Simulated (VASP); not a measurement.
# KSiTe2 (P-3m1) in VASP: further runs

KSiTe2 is run at these levels: PBE; tasks: single point, relaxation of cell and atoms.

Everything below comes from runs of VASP 6.6.1. Logs are shortened: lines on timing, memory, paths and dates and some standing lists are left out, and cuts for length are marked.

### Step 1. The cell of the first run

It takes space group P-3m1 (No. 164, trigonal). Conventional cell: a = 4.120 Å, b = 4.120 Å, c = 8.319 Å, α = 90.00°, β = 90.00°, γ = 120.00°. Within 4.6 Å of K (site symmetry -3m) lie 6 Te at 3.54 Å and 6 K at 4.12 Å and 2 Si at 4.16 Å. Within 3.7 Å of Si (site symmetry -3m) lie 6 Te at 2.83 Å. Te (site symmetry 3m) has 3 Si at 2.83 Å and 3 K at 3.54 Å within 3.7 Å.

### Step 2. Single point, PBE

INCAR

```
ALGO = Normal
EDIFF = 1E-6
ENCUT = 520
GGA = PE
ISIF = 2
ISMEAR = 0
LASPH = T
LCHARG = F
LREAL = F
LWAVE = F
NBANDS = 20
NELM = 100
PREC = Accurate
SIGMA = 0.1
```

KPOINTS

```
k-points
0
Gamma
  15 15 6
```

POSCAR

```
KSiTe2
1.0
    4.1198887163      0.0000000000      0.0000000000
   -2.0599443582      3.5679282891      0.0000000000
    0.0000000000      0.0000000000      8.3186530425
K Si Te
1 1 2
Direct
    0.0000000000      0.0000000000      0.5000000000
    0.0000000000      0.0000000000      0.0000000000
    0.6666666667      0.3333333333      0.8146074331
    0.3333333333      0.6666666667      0.1853925669
```

Potentials or basis: VASP PAW PBE potentials, release 64 (K_sv, Si, Te).

The run is started by

```
cat potpaw_PBE.64/K_sv/POTCAR potpaw_PBE.64/Si/POTCAR potpaw_PBE.64/Te/POTCAR > POTCAR
mpirun -np 1 vasp_std > vasp.out
```

OUTCAR:

```text
EDIFF = 1E-6
   ENCUT = 520
   GGA = PE
   ISIF = 2
   ISMEAR = 0
   LASPH = T
   LREAL = F
   NELM = 100
   PREC = Accurate

 ion  position               nearest neighbor table
   1  0.000  0.000  0.500-   3 3.54   4 3.54   3 3.54   4 3.54   3 3.54   4 3.54
   2  0.000  0.000  0.000-   3 2.83   4 2.83   3 2.83   4 2.83   3 2.83   4 2.83
   3  0.667  0.333  0.815-   2 2.83   2 2.83   2 2.83   1 3.54   1 3.54   1 3.54
   4  0.333  0.667  0.185-   2 2.83   2 2.83   2 2.83   1 3.54   1 3.54   1 3.54

  LATTYP: Found a hexagonal cell.
 ALAT       =     4.1198887163
 C/A-ratio  =     2.0191450826

  Lattice vectors:

 A1 = (   4.1198887163,   0.0000000000,   0.0000000000)
 A2 = (  -2.0599443582,   3.5679282891,   0.0000000000)
 A3 = (   0.0000000000,   0.0000000000,   8.3186530425)

Analysis of symmetry for initial positions (statically):
=====================================================================
 Subroutine PRICEL returns:
 Original cell was already a primitive cell.

 Routine SETGRP: Setting up the symmetry group for a
 hexagonal supercell.

 Subroutine GETGRP returns: Found 12 space group operations
 (whereof 12 operations were pure point group operations)
 out of a pool of 24 trial point group operations.

The static configuration has the point symmetry D_3d.

Analysis of symmetry for dynamics (positions and initial velocities):
=====================================================================
 Subroutine PRICEL returns:
 Original cell was already a primitive cell.

 Routine SETGRP: Setting up the symmetry group for a
 hexagonal supercell.

 Subroutine GETGRP returns: Found 12 space group operations
 (whereof 12 operations were pure point group operations)
 out of a pool of 24 trial point group operations.

The dynamic configuration has the point symmetry D_3d.

 Subroutine INISYM returns: Found 12 space group operations
 (whereof 12 operations are pure point group operations),
 and found     1 'primitive' translations

----------------------------------------------------------------------------------------

                                     Primitive cell

  volume of cell :     122.2798

  direct lattice vectors                    reciprocal lattice vectors
     4.119888716  0.000000000  0.000000000     0.242725003  0.140137346  0.000000000
    -2.059944358  3.567928289  0.000000000     0.000000000  0.280274691  0.000000000
     0.000000000  0.000000000  8.318653042     0.000000000  0.000000000  0.120211769

  length of vectors
     4.119888716  4.119888716  8.318653042     0.280274691  0.280274691  0.120211769

  position of ions in fractional coordinates (direct lattice)
     0.000000000  0.000000000  0.500000000
     0.000000000  0.000000000  0.000000000
     0.666666667  0.333333333  0.814607433
     0.333333333  0.666666667  0.185392567

  ion indices of the primitive-cell ions
   primitive index   ion index
                 1           1
                 2           2
                 3           3
                 4           4

----------------------------------------------------------------------------------------

 KPOINTS: k-points

Automatic generation of k-mesh.
 Grid dimensions read from file:
 generate k-points for:   15   15    6

 Generating k-lattice:

  Cartesian coordinates                     Fractional coordinates (reciprocal lattice)
     0.016181667  0.009342490  0.000000000     0.066666667  0.000000000  0.000000000
     0.000000000  0.018684979  0.000000000     0.000000000  0.066666667  0.000000000
     0.000000000  0.000000000  0.020035295     0.000000000  0.000000000  0.166666667

  Length of vectors
     0.018684979  0.018684979  0.020035295

  Shift w.r.t. Gamma in fractional coordinates (k-lattice)
     0.000000000  0.000000000  0.000000000

 Subroutine IBZKPT returns following result:
 ===========================================

 Found    146 irreducible k-points:

 Following reciprocal coordinates:
            Coordinates               Weight
  0.000000  0.000000  0.000000      1.000000
  0.066667 -0.000000  0.000000      6.000000
  0.133333  0.000000  0.000000      6.000000
  0.200000  0.000000  0.000000      6.000000
  0.266667  0.000000  0.000000      6.000000
  0.333333  0.000000  0.000000      6.000000
[... 16 lines left out ...]
  0.333333  0.200000  0.000000     12.000000
  0.400000  0.200000  0.000000      6.000000
 [... further k-points ...]
   k-points           NKPTS =    146   k-points in BZ     NKDIM =    146   number of bands    NBANDS=     20
   number of dos      NEDOS =    301   number of ions     NIONS =      4
   total plane-waves  NPLWV =  65536
   dimension x,y,z NGX =    32 NGY =   32 NGZ =   64
   dimension x,y,z NGXF=    64 NGYF=   64 NGZF=  128
   ions per type =               1   1   2
   NGX,Y,Z   is equivalent  to a cutoff of  12.91, 12.91, 12.79 a.u.
   NGXF,Y,Z  is equivalent  to a cutoff of  25.83, 25.83, 25.58 a.u.
 SYSTEM =  unknown system
   PREC   = accura    normal or accurate (medium, high low for compatibility)
   ISTART =      0    job   : 0-new  1-cont  2-samecut
   ICHARG =      2    charge: 1-file 2-atom 10-const
   ISPIN  =      1    spin polarized calculation?
   LNONCOLLINEAR =      F non collinear calculations
   LSORBIT =      F    spin-orbit coupling
   LASPH  =      T    aspherical Exc in radial PAW
   ENCUT  =  520.0 eV  38.22 Ry    6.18 a.u.   7.66  7.66 15.47*2*pi/ulx,y,z
   NELM   =    100;   NELMIN=  2; NELMDL= -5     # of ELM steps
   EDIFF  = 0.1E-05   stopping-criterion for ELM
   LREAL  =      F    real-space projection
   EDIFFG = 0.1E-04   stopping-criterion for IOM
   NSW    =      0    number of steps for IOM
   IBRION =     -1    ionic relax: 0-MD 1-quasi-New 2-CG
   NFREE  =      0    steps in history (QN), initial steepest desc. (CG)
   ISIF   =      2    stress and relaxation
   ISYM   =      2    0-nonsym 1-usesym 2-fastsym
   POTIM  = 0.5000    time-step for ionic-motion
   TEBEG  =    0.0;   TEEND  =   0.0 temperature during run
   PSTRESS=    0.0 pullay stress
   NELECT =      25.0000    total number of electrons
   NUPDOWN=      -1.0000    fix difference up-down
   EMIN   =  10.00;   EMAX   =-10.00  energy-range for DOS
   EFERMI =   0.00;   METHOD = LEGACY
   ISMEAR =     0;   SIGMA  =   0.10  broadening in eV -4-tet -1-fermi 0-gaus
   EFERMI_NEDOS =   21; number of points for ismear=-14 and -15
   IALGO  =     38    algorithm
   IMIX   =      4    mixing-type and parameters
     AMIX     =   0.40;   BMIX     =  1.00
     AMIX_MAG =   1.60;   BMIX_MAG =  1.00
  volume/ion in A,a.u.               =      30.57       206.30
  Fermi-wavevector in a.u.,A,eV,Ry     =   0.964428  1.822505 12.655078  0.930122
  Thomas-Fermi vector in A             =   2.094059
   LORBIT       =      0    0 simple, 1 ext, 2 COOP (PROOUT), +10 PAW based schemes
   GGA     = PE    functional components
   LHFCALC =     F    Hartree Fock is set to
   AEXX    =    0.0000 exact exchange contribution
   IVDW    =     0    specifies the selected vdW correction
   LEPSILON=     F    determine dielectric tensor
   LRPA    =     F    only Hartree local field effects (RPA)
 non-spin polarized calculation
 Gauss-broadening in eV      SIGMA  =   0.10
  energy-cutoff  :      520.00
  volume of cell :      122.28
 maximum number of plane-waves:      3349
 NGX is ok and might be reduce to    32

 number of electron      25.0000000 magnetization

 Free energy of the ion-electron system (eV)
  ---------------------------------------------------
  ext. energy  EPLUGINS =         0.00000000
  ---------------------------------------------------
  free energy    TOTEN  =       -14.01573984 eV

  energy without entropy =      -14.00696321  energy(sigma->0) =      -14.01135153

 E-fermi :   4.7155     XC(G=0):  -8.7258

 val. band max:        4.7132606432   @ k =  -0.2000  -0.4667   0.1667
 cond. band min:       4.7168764013   @ k =   0.2667   0.1333   0.5000
 fundamental gap:      0.0036157582
 Fermi energy:         4.7155243530

 k-point     1 :       0.0000    0.0000    0.0000
  band No.  band energies     occupation
      1     -26.3976      2.00000
      2      -9.9287      2.00000
      3      -9.8494      2.00000
      4      -9.8494      2.00000
      5      -8.0793      2.00000
      6      -6.3773      2.00000
[... 12 lines left out ...]
     19       9.9203      0.00000
     20      10.0116      0.00000

 k-point     2 :       0.0667   -0.0000    0.0000
  band No.  band energies     occupation
      1     -26.3969      2.00000
      2      -9.9253      2.00000
      3      -9.8593      2.00000
      4      -9.8514      2.00000
      5      -8.0367      2.00000
      6      -6.3569      2.00000
[... 12 lines left out ...]
     19       9.8897      0.00000
     20       9.9708      0.00000

 k-point     3 :       0.1333    0.0000    0.0000
  band No.  band energies     occupation
      1     -26.3949      2.00000
      2      -9.9156      2.00000
      3      -9.8868      2.00000
      4      -9.8570      2.00000
      5      -7.9104      2.00000
      6      -6.2987      2.00000
[... 12 lines left out ...]
     19       9.7208      0.00000
     20      10.1363      0.00000

 k-point     4 :       0.2000    0.0000    0.0000
  band No.  band energies     occupation
      1     -26.3921      2.00000
      2      -9.9271      2.00000
      3      -9.9008      2.00000
      4      -9.8652      2.00000
      5      -7.7061      2.00000
      6      -6.2124      2.00000
[... 429 lines left out ...]
 k-point    23 :       0.3333    0.2000    0.0000
  band No.  band energies     occupation
      1     -26.3810      2.00000
      2     -10.0328      2.00000
      3      -9.9378      2.00000
      4      -9.8469      2.00000
      5      -6.4276      2.00000
      6      -5.9971      2.00000
[... 12 lines left out ...]
     19       9.4534      0.00000
     20      10.5621      0.00000

 k-point    24 :       0.4000    0.2000    0.0000
  band No.  band energies     occupation
      1     -26.3804      2.00000
      2     -10.0367      2.00000
      3      -9.9426      2.00000
      4      -9.8443      2.00000
      5      -6.2510      2.00000
      6      -6.0694      2.00000
[... 12 lines left out ...]
     19       9.4096      0.00000
     20      11.0671      0.00000

 [... further k-points ...]

------------------------ aborting loop because EDIFF is reached ----------------------------------------

  FORCE on cell =-STRESS in cart. coord.  units (eV):
  Direction    XX          YY          ZZ          XY          YZ          ZX
  --------------------------------------------------------------------------------------
  -------------------------------------------------------------------------------------
  Total        0.0130694      0.0130694      0.0105915     -0.0000000      0.0000000     -0.0000000
  in kB        0.1712426      0.1712426      0.1387761     -0.0000000      0.0000000     -0.0000000
  external PRESSURE =       0.1604205 kB  Pullay stress =       0.0000000 kB

 VOLUME and BASIS-vectors are now :
 -----------------------------------------------------------------------------
  energy-cutoff  :      520.00
  volume of cell :      122.28
      direct lattice vectors                 reciprocal lattice vectors
     4.119888716  0.000000000  0.000000000     0.242725003  0.140137346  0.000000000
    -2.059944358  3.567928289  0.000000000     0.000000000  0.280274691  0.000000000
     0.000000000  0.000000000  8.318653042     0.000000000  0.000000000  0.120211769

 POSITION                                       TOTAL-FORCE (eV/Angst)
 -----------------------------------------------------------------------------------
      0.00000      0.00000      4.15933        -0.000000      0.000000      0.000000
      0.00000      0.00000      0.00000        -0.000000      0.000000      0.000000
      2.05994      1.18931      6.77644         0.000000     -0.000000     -0.000288
     -0.00000      2.37862      1.54222        -0.000000      0.000000      0.000288
 -----------------------------------------------------------------------------------
    total drift:                               -0.000000     -0.000000      0.000000

  FREE ENERGIE OF THE ION-ELECTRON SYSTEM (eV)
  ---------------------------------------------------
  free  energy   TOTEN  =       -14.0157398448 eV

  energy  without entropy=      -14.0069632064  energy(sigma->0) =      -14.01135153
```

Wall time 1.9 min (1 thread of Intel Xeon 6975P-C (Granite Rapids), shared host); peak memory 0.5 GiB.

What came out:

```
Free energy            : -14.0157 eV
Pressure               : 0.0 GPa
Band gap on the k mesh : zero (an odd number of electrons rules out a gap without spin polarisation)
```

Caveat: spin-orbit coupling is left out, which moves the levels of the heavy elements; an odd number of electrons without spin polarisation forces a metal; a magnetic or distorted state may lie lower.

### Step 3. Relaxation of cell and atoms, PBE

INCAR

```
SYSTEM = KSiTe2
  PREC = Accurate
  ENCUT = 600
  EDIFF = 1E-6
  ISMEAR = 0
  SIGMA = 0.1
  LREAL = .FALSE.
  LASPH = .TRUE.
  NELM = 100
  ALGO = Normal
  ISIF = 3
  LWAVE = .FALSE.
  LCHARG = .FALSE.
  GGA = PE
  IBRION = 2
  NSW = 100
  EDIFFG = -0.01
```

KPOINTS

```
Automatic mesh
0
G
  15 15 6
  0 0 0
```

POSCAR

```
KSiTe2
1.0
    4.1181060779      0.0000000000      0.0000000000
   -2.0590530390      3.5663844790      0.0000000000
    0.0000000000      0.0000000000      8.3324462903
K Si Te
1 1 2
Direct
    0.0000000000      0.0000000000      0.5000000000
    0.0000000000      0.0000000000      0.0000000000
    0.6666666667      0.3333333333      0.8141095447
    0.3333333333      0.6666666667      0.1858904553
```

Potentials or basis: VASP PAW PBE potentials, release 64 (K_sv, Si, Te).

The run is started by

```
cat potpaw_PBE.64/K_sv/POTCAR potpaw_PBE.64/Si/POTCAR potpaw_PBE.64/Te/POTCAR > POTCAR
mpirun -np 1 vasp_std > vasp.out
```

Wall time 5.7 min (1 thread of Intel Xeon 6975P-C (Granite Rapids), shared host); peak memory 0.58 GiB.

The run converged. Its results:

```
Free energy                           : -14.0159 eV
Relaxed volume                        : 30.54 Å³/atom
Relaxed cell                          : a = 4.118 Å, b = 4.118 Å, c = 8.318 Å, α = 90.00°, β = 90.00°, γ = 120.00°
Space group after relaxing (to 0.1 Å) : P-3m1 (No. 164)
Energy gained by relaxing             : 0.0 meV/atom
Ionic steps                           : 6
Pressure after relaxing               : 0.0 GPa
Largest force after relaxing          : 0.008 eV/Å
Band gap on the k mesh                : zero (an odd number of electrons rules out a gap without spin polarisation)
```

Forces in eV/Å, atoms in the order of the input:
```
K    0.000  0.000  0.000
Si   0.000  0.000  0.000
Te   0.000  0.000  0.008
Te   0.000  0.000 -0.008
```

Step by step:
| step | energy change (eV) | largest force (eV/Å) | pressure (GPa) | volume (Å³) |
| --- | --- | --- | --- | --- |
| 1 | 0.0000 | 0.0361 | -0.04 | 122.38 |
| 2 | -0.0002 | 0.0172 | 0.00 | 122.24 |
| 3 | -0.0002 | 0.0028 | 0.05 | 122.12 |
| 4 | -0.0002 | 0.0056 | 0.06 | 122.14 |
| 5 | -0.0002 | 0.0115 | 0.04 | 122.19 |
| 6 | -0.0002 | 0.0081 | 0.04 | 122.17 |

Final structure:
```yaml
crystal:
  lattice:
    - [4.11819, 0.00000, 0.00000]
    - [-2.05910, 3.56646, 0.00000]
    - [0.00000, 0.00000, 8.31770]
  atoms:
    - { symbol: K, position: [0.00000, 0.00000, 0.50000] }
    - { symbol: Si, position: [0.00000, 0.00000, 0.00000] }
    - { symbol: Te, position: [0.66667, 0.33333, 0.81442] }
    - { symbol: Te, position: [0.33333, 0.66667, 0.18558] }
```

Levels at points of the mesh, in eV from the Fermi level:
```tsv
k point	band 10	band 11	band 12	band 13	band 14	band 15	band 16
(0.00, 0.00, 0.00)	-1.48	-1.04	-1.04	-0.90	1.50	1.98	2.32
(0.00, 0.00, 0.50)	-1.51	-0.99	-0.99	-0.24	1.34	2.17	2.17
```

Caveat: spin-orbit coupling is left out, which moves the levels of the heavy elements; an odd number of electrons without spin polarisation forces a metal; a magnetic or distorted state may lie lower.

(Part 1 of 2 ends here.)

The gap in the log of VASP goes by the Fermi energy; the results here count the filled bands.